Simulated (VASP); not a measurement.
# ScWSe2O2 (I4/mmm) in VASP: single point with PBE

Aim: the single point of ScWSe2O2 with PBE.

Everything below comes from runs of VASP 6.6.1. Logs are shortened: lines on timing, memory, paths and dates and some standing lists are left out, and cuts for length are marked.

## 1. The cell of the first run

It takes space group I4/mmm (No. 139, tetragonal). The conventional cell has a = 5.479 Å, b = 5.479 Å, c = 7.540 Å, α = 90.00°, β = 90.00°, γ = 90.00°. Within 2.6 Å of Sc (site symmetry 4/mmm) lie 2 O at 1.96 Å. Within 2.4 Å of W (site symmetry 4/mmm) lie 2 O at 1.81 Å. Se (site symmetry -4m2) has 4 O at 2.74 Å and 4 Sc at 3.33 Å and 4 W at 3.33 Å within 3.6 Å. O (site symmetry 4mm) has 1 W at 1.81 Å and 1 Sc at 1.96 Å within 2.4 Å.

The cell was generated, and may not be a known phase.

## 2. Single point, PBE

INCAR

```
SYSTEM = ScWSe2O2
PREC = Accurate ; ENCUT = 600
EDIFF = 1E-6 ; ISMEAR = 0
SIGMA = 0.15 ; LREAL = .False.
LASPH = .True. ; NELM = 120
ALGO = Normal ; ISIF = 2
LWAVE = .False. ; LCHARG = .False.
GGA = PE ; NBANDS = 34
GGA_COMPAT = .False.
```

KPOINTS

```
Automatic mesh
0
Gamma
  3 3 3
  0 0 0
```

POSCAR

```
ScWSe2O2
1.0
   -2.7396466640      2.7396466640      3.7700615251
    2.7396466640     -2.7396466640      3.7700615251
    2.7396466640      2.7396466640     -3.7700615251
Sc W Se O
1 1 2 2
Direct
    0.5000000000      0.5000000000      0.0000000000
    0.0000000000      0.0000000000      0.0000000000
    0.2500000000      0.7500000000      0.5000000000
    0.7500000000      0.2500000000      0.5000000000
    0.7600077078      0.7600077078      0.0000000000
    0.2399922922      0.2399922922      0.0000000000
```

Potentials or basis: VASP PAW PBE potentials, release 64 (Sc_sv, W_sv, Se, O).

On the command line:

```sh
> cat potpaw_PBE.64/Sc_sv/POTCAR potpaw_PBE.64/W_sv/POTCAR potpaw_PBE.64/Se/POTCAR potpaw_PBE.64/O/POTCAR > POTCAR
> mpirun -np 1 vasp_std > vasp.out
```

OUTCAR:

```text
SYSTEM = ScWSe2O2
   PREC = Accurate
   ENCUT = 600
   EDIFF = 1E-6
   ISMEAR = 0
   LREAL = .False.
   LASPH = .True.
   NELM = 120
   ISIF = 2
   GGA = PE

 ion  position               nearest neighbor table
   1  0.500  0.500  0.000-   5 1.96   6 1.96
   2  0.000  0.000  0.000-   5 1.81   6 1.81
   3  0.250  0.750  0.500-
   4  0.750  0.250  0.500-
   5  0.760  0.760  0.000-   2 1.81   1 1.96
   6  0.240  0.240  0.000-   2 1.81   1 1.96

  LATTYP: Found a body centered tetragonal cell.
 ALAT       =     5.4792933280
 C/A-ratio  =     1.3761123194

  Lattice vectors:

 A1 = (  -2.7396466640,   2.7396466640,   3.7700615251)
 A2 = (   2.7396466640,  -2.7396466640,   3.7700615251)
 A3 = (   2.7396466640,   2.7396466640,  -3.7700615251)

Analysis of symmetry for initial positions (statically):
=====================================================================
 Subroutine PRICEL returns:
 Original cell was already a primitive cell.

 Routine SETGRP: Setting up the symmetry group for a
 body centered tetragonal supercell.

 Subroutine GETGRP returns: Found 16 space group operations
 (whereof 16 operations were pure point group operations)
 out of a pool of 16 trial point group operations.

The static configuration has the point symmetry D_4h.

Analysis of symmetry for dynamics (positions and initial velocities):
=====================================================================
 Subroutine PRICEL returns:
 Original cell was already a primitive cell.

 Routine SETGRP: Setting up the symmetry group for a
 body centered tetragonal supercell.

 Subroutine GETGRP returns: Found 16 space group operations
 (whereof 16 operations were pure point group operations)
 out of a pool of 16 trial point group operations.

The dynamic configuration has the point symmetry D_4h.

 Subroutine INISYM returns: Found 16 space group operations
 (whereof 16 operations are pure point group operations),
 and found     1 'primitive' translations

----------------------------------------------------------------------------------------

                                     Primitive cell

  volume of cell :     113.1873

  direct lattice vectors                    reciprocal lattice vectors
    -2.739646664  2.739646664  3.770061525     0.000000000  0.182505287  0.132623830
     2.739646664 -2.739646664  3.770061525     0.182505287  0.000000000  0.132623830
[... 77 lines left out ...]
   NSW    =      0    number of steps for IOM
   IBRION =     -1    ionic relax: 0-MD 1-quasi-New 2-CG
   NFREE  =      0    steps in history (QN), initial steepest desc. (CG)
   ISIF   =      2    stress and relaxation
   ISYM   =      2    0-nonsym 1-usesym 2-fastsym
   POTIM  = 0.5000    time-step for ionic-motion
   TEBEG  =    0.0;   TEEND  =   0.0 temperature during run
   PSTRESS=    0.0 pullay stress
   NELECT =      49.0000    total number of electrons
   NUPDOWN=      -1.0000    fix difference up-down
   EMIN   =  10.00;   EMAX   =-10.00  energy-range for DOS
   EFERMI =   0.00;   METHOD = LEGACY
   ISMEAR =     0;   SIGMA  =   0.15  broadening in eV -4-tet -1-fermi 0-gaus
   EFERMI_NEDOS =   21; number of points for ismear=-14 and -15
   IALGO  =     38    algorithm
   IMIX   =      4    mixing-type and parameters
     AMIX     =   0.40;   BMIX     =  1.00
     AMIX_MAG =   1.60;   BMIX_MAG =  1.00
  volume/ion in A,a.u.               =      18.86       127.30
  Fermi-wavevector in a.u.,A,eV,Ry     =   1.238438  2.340309 20.867653  1.533729
  Thomas-Fermi vector in A             =   2.372964
   LORBIT       =      0    0 simple, 1 ext, 2 COOP (PROOUT), +10 PAW based schemes
   GGA     = PE    functional components
   LHFCALC =     F    Hartree Fock is set to
   AEXX    =    0.0000 exact exchange contribution
   IVDW    =     0    specifies the selected vdW correction
   LEPSILON=     F    determine dielectric tensor
   LRPA    =     F    only Hartree local field effects (RPA)
 non-spin polarized calculation
 Gauss-broadening in eV      SIGMA  =   0.15
  energy-cutoff  :      600.00
  volume of cell :      113.19
 maximum number of plane-waves:      3791
 NGX is ok and might be reduce to    48

 number of electron      48.9999996 magnetization

 Free energy of the ion-electron system (eV)
  ---------------------------------------------------
  ext. energy  EPLUGINS =         0.00000000
  ---------------------------------------------------
  free energy    TOTEN  =       -38.72237286 eV

  energy without entropy =      -38.67432627  energy(sigma->0) =      -38.69834956

 E-fermi :   4.3490     XC(G=0): -10.2006

 val. band max:        4.3209081995   @ k =  -0.3333   0.3333   0.3333
 cond. band min:       4.5118166707   @ k =   0.0000   0.0000   0.0000
 fundamental gap:      0.1909084712
 Fermi energy:         4.3490079074

 k-point     1 :       0.0000    0.0000    0.0000
  band No.  band energies     occupation
      1     -70.7652      2.00000
      2     -45.9989      2.00000
      3     -35.4838      2.00000
      4     -34.7779      2.00000
      5     -34.7779      2.00000
      6     -24.7167      2.00000
[... 211 lines left out ...]
     33       7.2863      0.00000
     34       7.6157      0.00000

------------------------ aborting loop because EDIFF is reached ----------------------------------------

  FORCE on cell =-STRESS in cart. coord.  units (eV):
  Direction    XX          YY          ZZ          XY          YZ          ZX
  --------------------------------------------------------------------------------------
  -------------------------------------------------------------------------------------
  Total        0.4604808      0.4604808      1.3217083      0.0000000      0.0000000      0.0000000
  in kB        6.5181536      6.5181536     18.7089176      0.0000000      0.0000000      0.0000000
  external PRESSURE =      10.5817416 kB  Pullay stress =       0.0000000 kB

 VOLUME and BASIS-vectors are now :
 -----------------------------------------------------------------------------
  energy-cutoff  :      600.00
  volume of cell :      113.19
      direct lattice vectors                 reciprocal lattice vectors
    -2.739646664  2.739646664  3.770061525     0.000000000  0.182505287  0.132623830
     2.739646664 -2.739646664  3.770061525     0.182505287  0.000000000  0.132623830
     2.739646664  2.739646664 -3.770061525     0.182505287  0.182505287  0.000000000

 POSITION                                       TOTAL-FORCE (eV/Angst)
 -----------------------------------------------------------------------------------
      0.00000      0.00000      3.77006         0.000000      0.000000      0.000000
      0.00000      0.00000      0.00000         0.000000      0.000000      0.000000
      2.73965      0.00000      1.88503         0.000000      0.000000      0.000000
      0.00000      2.73965      1.88503         0.000000      0.000000      0.000000
      0.00000      0.00000      5.73055         0.000000      0.000000     -0.181138
      0.00000      0.00000      1.80957        -0.000000     -0.000000      0.181138
 -----------------------------------------------------------------------------------
    total drift:                                0.000000     -0.000000      0.000000

  FREE ENERGIE OF THE ION-ELECTRON SYSTEM (eV)
  ---------------------------------------------------
  free  energy   TOTEN  =       -38.7223728573 eV

  energy  without entropy=      -38.6743262651  energy(sigma->0) =      -38.69834956
```

Wall time 55 s (1 thread of Intel Xeon 8481C, shared host); peak memory 0.34 GiB.

What came out:

```yaml
Free_energy: -38.7224 eV
Pressure: 1.1 GPa
Largest_force: 0.181 eV/Å
Band_gap_on_the_k_mesh: zero (an odd number of electrons rules out a gap without spin polarisation)
```

Forces on the atoms (eV/Å):
```
Sc   0.000  0.000  0.000
W    0.000  0.000  0.000
Se   0.000  0.000  0.000
Se   0.000  0.000  0.000
O    0.000  0.000 -0.181
O    0.000  0.000  0.181
```

Stress tensor (GPa, compression positive):
```
0.65 0.00 0.00
0.00 0.65 0.00
0.00 0.00 1.87
```

Caveat: the k points lie up to 0.47 Å⁻¹ apart, too coarse for converged energies and pressures of a metal; spin-orbit coupling is left out, which moves the levels of the heavy elements; an odd number of electrons without spin polarisation forces a metal; a magnetic or distorted state may lie lower.

The gap in the log of VASP goes by the Fermi energy; the results here count the filled bands.